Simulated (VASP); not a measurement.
# Ho3N (P3m1) in VASP: single point with PBE

Aim: the single point of Ho3N with PBE.

All numbers are computed with VASP 6.6.1; they aren't measurements. Logs are shortened: lines on timing, memory, paths and dates and some standing lists are left out, and cuts for length are marked.

### 1 The cell of the first run

The typed cell holds 4 atoms: a = 6.501 Å, b = 6.501 Å, c = 3.180 Å, α = 90.00°, β = 90.00°, γ = 120.00°.

The cell was generated, and may not be a known phase.

### 2 Single point, PBE

INCAR reads:

```
PREC = Accurate ; ENCUT = 600
EDIFF = 1E-6 ; ISMEAR = 0
SIGMA = 0.2 ; LREAL = F
LASPH = T ; NELM = 200
ALGO = Normal ; ISIF = 2
LWAVE = F ; LCHARG = T
GGA = PE ; LELF = T
LVHAR = T ; NBANDS = 24
GGA_COMPAT = F ; LMAXMIX = 6
```

KPOINTS reads:

```
Automatic mesh
0
Gamma
  5 5 5
```

POSCAR reads:

```
Ho3N
1.0
    6.5012179520      0.0000000000      0.0000000000
   -3.2506089760      5.6302199020      0.0000000000
    0.0000000000      0.0000000000      3.1795251072
Ho N
3 1
Direct
    0.4923210659      0.5076789341      0.2310191995
    0.4923210659     -0.0153578582      0.2310191995
    1.0153578582      0.5076789341      0.2310191995
    0.3333333300      0.6666666700      0.7307726516
```

Potentials or basis: VASP PAW PBE potentials, release 64 (Ho_3, N), 4f in core.

On the command line:

```sh
> cat potpaw_PBE.64/Ho_3/POTCAR potpaw_PBE.64/N/POTCAR > POTCAR
> mpirun -np 1 vasp_std > vasp.out
```

OUTCAR:

```text
PREC = Accurate
   ENCUT = 600
   EDIFF = 1E-6
   ISMEAR = 0
   LREAL = F
   LASPH = T
   NELM = 200
   ISIF = 2
   GGA = PE

 ion  position               nearest neighbor table
   1  0.492  0.508  0.231-   4 2.39   4 2.39   3 3.10   2 3.10   3 3.40   2 3.40
   2  0.492  0.985  0.231-   4 2.39   4 2.39   1 3.10   3 3.10   3 3.40   1 3.40
   3  0.015  0.508  0.231-   4 2.39   4 2.39   1 3.10   2 3.10   1 3.40   2 3.40
   4  0.333  0.667  0.731-   1 2.39   3 2.39   2 2.39   1 2.39   3 2.39   2 2.39

  LATTYP: Found a hexagonal cell.
 ALAT       =     6.5012179520
 C/A-ratio  =     0.4890660690

  Lattice vectors:

 A1 = (   6.5012179520,   0.0000000000,   0.0000000000)
 A2 = (  -3.2506089760,   5.6302199020,   0.0000000000)
 A3 = (   0.0000000000,   0.0000000000,   3.1795251072)

Analysis of symmetry for initial positions (statically):
=====================================================================
 Subroutine PRICEL returns:
 Original cell was already a primitive cell.

 Routine SETGRP: Setting up the symmetry group for a
 hexagonal supercell.

 Subroutine GETGRP returns: Found  6 space group operations
 (whereof  6 operations were pure point group operations)
 out of a pool of 24 trial point group operations.

The static configuration has the point symmetry C_3v.

Analysis of symmetry for dynamics (positions and initial velocities):
=====================================================================
 Subroutine PRICEL returns:
 Original cell was already a primitive cell.

 Routine SETGRP: Setting up the symmetry group for a
 hexagonal supercell.

 Subroutine GETGRP returns: Found  6 space group operations
 (whereof  6 operations were pure point group operations)
 out of a pool of 24 trial point group operations.

The dynamic configuration has the point symmetry C_3v.

 Subroutine INISYM returns: Found  6 space group operations
 (whereof  6 operations are pure point group operations),
 and found     1 'primitive' translations

----------------------------------------------------------------------------------------

                                     Primitive cell

  volume of cell :     116.3811

  direct lattice vectors                    reciprocal lattice vectors
     6.501217952  0.000000000  0.000000000     0.153817332  0.088806478  0.000000000
    -3.250608976  5.630219902  0.000000000     0.000000000  0.177612956  0.000000000
     0.000000000  0.000000000  3.179525107     0.000000000  0.000000000  0.314512377

  length of vectors
     6.501217952  6.501217952  3.179525107     0.177612956  0.177612956  0.314512377

  position of ions in fractional coordinates (direct lattice)
     0.492321066  0.507678934  0.231019199
     0.492321066  0.984642142  0.231019199
     0.015357858  0.507678934  0.231019199
     0.333333330  0.666666670  0.730772652

  ion indices of the primitive-cell ions
   primitive index   ion index
                 1           1
                 2           2
                 3           3
                 4           4

----------------------------------------------------------------------------------------

 KPOINTS: Automatic mesh

Automatic generation of k-mesh.
 Grid dimensions read from file:
 generate k-points for:    5    5    5

 Generating k-lattice:

  Cartesian coordinates                     Fractional coordinates (reciprocal lattice)
     0.030763466  0.017761296  0.000000000     0.200000000 -0.000000000  0.000000000
     0.000000000  0.035522591  0.000000000     0.000000000  0.200000000  0.000000000
     0.000000000  0.000000000  0.062902475     0.000000000  0.000000000  0.200000000

  Length of vectors
     0.035522591  0.035522591  0.062902475

  Shift w.r.t. Gamma in fractional coordinates (k-lattice)
     0.000000000  0.000000000  0.000000000

 Subroutine IBZKPT returns following result:
 ===========================================

 Found     19 irreducible k-points:

 Following reciprocal coordinates:
            Coordinates               Weight
  0.000000  0.000000  0.000000      1.000000
  0.200000  0.000000  0.000000      6.000000
  0.400000  0.000000  0.000000      6.000000
  0.200000  0.200000  0.000000      6.000000
  0.400000  0.200000  0.000000      6.000000
  0.000000  0.000000  0.200000      2.000000
[... 11 lines left out ...]
  0.200000  0.200000  0.400000     12.000000
  0.400000  0.200000  0.400000     12.000000
   k-points           NKPTS =     19   k-points in BZ     NKDIM =     19   number of bands    NBANDS=     24
   number of dos      NEDOS =    301   number of ions     NIONS =      4
   total plane-waves  NPLWV =  81648
   dimension x,y,z NGX =    54 NGY =   54 NGZ =   28
   dimension x,y,z NGXF=   108 NGYF=  108 NGZF=   56
   ions per type =               3   1
   NGX,Y,Z   is equivalent  to a cutoff of  13.81, 13.81, 14.64 a.u.
   NGXF,Y,Z  is equivalent  to a cutoff of  27.62, 27.62, 29.28 a.u.
 SYSTEM =  unknown system
   PREC   = accura    normal or accurate (medium, high low for compatibility)
   ISTART =      0    job   : 0-new  1-cont  2-samecut
   ICHARG =      2    charge: 1-file 2-atom 10-const
   ISPIN  =      1    spin polarized calculation?
   LNONCOLLINEAR =      F non collinear calculations
   LSORBIT =      F    spin-orbit coupling
   LASPH  =      T    aspherical Exc in radial PAW
   ENCUT  =  600.0 eV  44.10 Ry    6.64 a.u.  12.98 12.98  6.35*2*pi/ulx,y,z
   NELM   =    200;   NELMIN=  2; NELMDL= -5     # of ELM steps
   EDIFF  = 0.1E-05   stopping-criterion for ELM
   LREAL  =      F    real-space projection
   EDIFFG = 0.1E-04   stopping-criterion for IOM
   NSW    =      0    number of steps for IOM
   IBRION =     -1    ionic relax: 0-MD 1-quasi-New 2-CG
   NFREE  =      0    steps in history (QN), initial steepest desc. (CG)
   ISIF   =      2    stress and relaxation
   ISYM   =      2    0-nonsym 1-usesym 2-fastsym
   POTIM  = 0.5000    time-step for ionic-motion
   TEBEG  =    0.0;   TEEND  =   0.0 temperature during run
   PSTRESS=    0.0 pullay stress
   NELECT =      32.0000    total number of electrons
   NUPDOWN=      -1.0000    fix difference up-down
   EMIN   =  10.00;   EMAX   =-10.00  energy-range for DOS
   EFERMI =   0.00;   METHOD = LEGACY
   ISMEAR =     0;   SIGMA  =   0.20  broadening in eV -4-tet -1-fermi 0-gaus
   EFERMI_NEDOS =   21; number of points for ismear=-14 and -15
   IALGO  =     38    algorithm
   IMIX   =      4    mixing-type and parameters
     AMIX     =   0.40;   BMIX     =  1.00
     AMIX_MAG =   1.60;   BMIX_MAG =  1.00
  volume/ion in A,a.u.               =      29.10       196.34
  Fermi-wavevector in a.u.,A,eV,Ry     =   1.064545  2.011698 15.418886  1.133256
  Thomas-Fermi vector in A             =   2.200067
   LORBIT       =      0    0 simple, 1 ext, 2 COOP (PROOUT), +10 PAW based schemes
   GGA     = PE    functional components
   LHFCALC =     F    Hartree Fock is set to
   AEXX    =    0.0000 exact exchange contribution
   IVDW    =     0    specifies the selected vdW correction
   LEPSILON=     F    determine dielectric tensor
   LRPA    =     F    only Hartree local field effects (RPA)
 non-spin polarized calculation
 Gauss-broadening in eV      SIGMA  =   0.20
  energy-cutoff  :      600.00
  volume of cell :      116.38
 maximum number of plane-waves:      3907
 NGX is ok and might be reduce to    54
   NGX = 25   NGY = 25   NGZ = 13

 number of electron      32.0000001 magnetization

 Free energy of the ion-electron system (eV)
  ---------------------------------------------------
  ext. energy  EPLUGINS =         0.00000000
  ---------------------------------------------------
  free energy    TOTEN  =       -22.01814309 eV

  energy without entropy =      -21.91209421  energy(sigma->0) =      -21.96511865

 E-fermi :   2.4025     XC(G=0):  -9.0780

 val. band max:        2.4010522044   @ k =   0.2000   0.0000   0.4000
 cond. band min:       2.4343127291   @ k =   0.0000   0.0000   0.2000
 fundamental gap:      0.0332605246
 Fermi energy:         2.4024688258

 k-point     1 :       0.0000    0.0000    0.0000
  band No.  band energies     occupation
      1     -22.7372      2.00000
      2     -22.3059      2.00000
      3     -22.3059      2.00000
      4     -21.8175      2.00000
      5     -21.6566      2.00000
      6     -21.5572      2.00000
[... 16 lines left out ...]
     23       6.0798      0.00000
     24       6.0798      0.00000

 k-point     2 :       0.2000    0.0000    0.0000
  band No.  band energies     occupation
      1     -22.6801      2.00000
      2     -22.2958      2.00000
      3     -22.2662      2.00000
      4     -21.8470      2.00000
      5     -21.6496      2.00000
      6     -21.6406      2.00000
[... 16 lines left out ...]
     23       6.0714      0.00000
     24       6.2198      0.00000

 k-point     3 :       0.4000    0.0000    0.0000
  band No.  band energies     occupation
      1     -22.5755      2.00000
      2     -22.2558      2.00000
      3     -22.1783      2.00000
      4     -21.9219      2.00000
      5     -21.8108      2.00000
      6     -21.6359      2.00000
[... 16 lines left out ...]
     23       6.0626      0.00000
     24       6.3630      0.00000

 k-point     4 :       0.2000    0.2000    0.0000
  band No.  band energies     occupation
      1     -22.5923      2.00000
      2     -22.2776      2.00000
      3     -22.2013      2.00000
      4     -21.9055      2.00000
      5     -21.7457      2.00000
      6     -21.6388      2.00000
[... 16 lines left out ...]
     23       6.0843      0.00000
     24       6.4774      0.00000

 k-point     5 :       0.4000    0.2000    0.0000
  band No.  band energies     occupation
      1     -22.5253      2.00000
      2     -22.2414      2.00000
      3     -22.1838      2.00000
      4     -21.9344      2.00000
      5     -21.8291      2.00000
      6     -21.6307      2.00000
[... 316 lines left out ...]
 k-point    17 :       0.0000    0.4000    0.4000
  band No.  band energies     occupation
      1     -22.5431      2.00000
      2     -22.3489      2.00000
      3     -22.3303      2.00000
      4     -22.2968      2.00000
      5     -22.1396      2.00000
      6     -22.0800      2.00000
[... 16 lines left out ...]
     23       5.1758      0.00000
     24       5.9271      0.00000

 k-point    18 :       0.2000    0.2000    0.4000
  band No.  band energies     occupation
      1     -22.5481      2.00000
      2     -22.3581      2.00000
      3     -22.3254      2.00000
      4     -22.2969      2.00000
      5     -22.1717      2.00000
      6     -22.0977      2.00000
[... 16 lines left out ...]
     23       5.6094      0.00000
     24       5.9580      0.00000

 k-point    19 :       0.4000    0.2000    0.4000
  band No.  band energies     occupation
      1     -22.5343      2.00000
      2     -22.3390      2.00000
      3     -22.2981      2.00000
      4     -22.2953      2.00000
      5     -22.1306      2.00000
      6     -22.0824      2.00000
[... 16 lines left out ...]
     23       5.1836      0.00000
     24       5.9016      0.00000

------------------------ aborting loop because EDIFF is reached ----------------------------------------

  FORCE on cell =-STRESS in cart. coord.  units (eV):
  Direction    XX          YY          ZZ          XY          YZ          ZX
  --------------------------------------------------------------------------------------
  -------------------------------------------------------------------------------------
  Total        0.6243367      0.6243367      0.2302482      0.0000000      0.0000000     -0.0000000
  in kB        8.5950242      8.5950242      3.1697462      0.0000000      0.0000000     -0.0000000
  external PRESSURE =       6.7865982 kB  Pullay stress =       0.0000000 kB

 VOLUME and BASIS-vectors are now :
 -----------------------------------------------------------------------------
  energy-cutoff  :      600.00
  volume of cell :      116.38
      direct lattice vectors                 reciprocal lattice vectors
     6.501217952  0.000000000  0.000000000     0.153817332  0.088806478  0.000000000
    -3.250608976  5.630219902  0.000000000     0.000000000  0.177612956  0.000000000
     0.000000000  0.000000000  3.179525107     0.000000000  0.000000000  0.314512377

 POSITION                                       TOTAL-FORCE (eV/Angst)
 -----------------------------------------------------------------------------------
      1.55042      2.85834      0.73453         0.037690     -0.021760     -0.002157
     -0.00000      5.54375      0.73453         0.000000      0.043520     -0.002157
     -1.55042      2.85834      0.73453        -0.037690     -0.021760     -0.002157
     -0.00000      3.75348      2.32351        -0.000000     -0.000000      0.006472
 -----------------------------------------------------------------------------------
    total drift:                                0.000040     -0.000023      0.000101

  FREE ENERGIE OF THE ION-ELECTRON SYSTEM (eV)
  ---------------------------------------------------
  free  energy   TOTEN  =       -22.0181430928 eV

  energy  without entropy=      -21.9120942114  energy(sigma->0) =      -21.96511865
```

Wall time 62 s (1 thread of Intel Xeon 6975P-C (Granite Rapids), shared host); peak memory 0.29 GiB.

What came out:

```yaml
Free_energy: -22.0181 eV
Pressure: 0.7 GPa
Largest_force: 0.044 eV/Å
Band_gap_on_the_k_mesh: zero (bands 16 and 17 overlap by 0.62 eV)
```

Forces on the atoms (eV/Å):
```
Ho   0.038 -0.022 -0.002
Ho   0.000  0.044 -0.002
Ho  -0.038 -0.022 -0.002
N    0.000  0.000  0.006
```

Stress tensor (GPa, compression positive):
```
0.86 0.00 0.00
0.00 0.86 0.00
0.00 0.00 0.32
```

Caveat: the k points lie up to 0.40 Å⁻¹ apart, too coarse for converged energies and pressures of a metal; spin-orbit coupling is left out, which moves the levels of the heavy elements; the 4f electrons are frozen in the core, so they carry no moment and show no levels; the run has no spin polarisation.

The gap in the log of VASP goes by the Fermi energy; the results here count the filled bands.